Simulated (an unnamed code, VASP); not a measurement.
## Ni: VASP beside the unnamed code

```xyz
1
Lattice="0.0000 1.7679 1.7679 1.7679 0.0000 1.7679 1.7679 1.7679 0.0000" Properties=species:S:1:pos:R:3 pbc="T T T"
Ni    0.0000    0.0000    0.0000
```

Alike in both runs: task single point; functional PBEsol; k mesh 8 × 8 × 8; occupations gaussian, width 0.1 eV; collinear spin.

|  | VASP | unnamed code |
| --- | --- | --- |
| version | VASP 6.6.1 | unnamed code |
| potentials or method | VASP PAW PBE potentials, release 64 (Ni) | scalar-relativistic, plane waves, PAW |
| plane-wave cutoff (eV) | 600 | 420 |
| valence electrons in the cell | 10 | 18 |

The unnamed code gave:

| Quantity | Value |
| --- | --- |
| gap on the k mesh at the Fermi level (eV) | none |
| pressure (GPa) | -12.2 |
| net moment per atom (μB) | 0.70 |
| size of the moment on the site where the two differ most (μB) | 0.74 |

Task: What did VASP give for the same quantities?

Result: gap on the k mesh at the Fermi level (eV): none; pressure (GPa): -12.1; net moment per atom (μB): 0.70; size of the moment on the site where the two differ most (μB): 0.71.

VASP's potentials were made for PBE, not for PBEsol. Site moments also hang on the region over which each program counts them. A gap of «none» marks a metal or a gap that the smearing closes. VASP's potentials hold 10 valence electrons a cell and the unnamed code's 18, so a difference there can come from the potentials and not from the codes.

The k mesh is coarse, so the values compare programs but aren't converged.
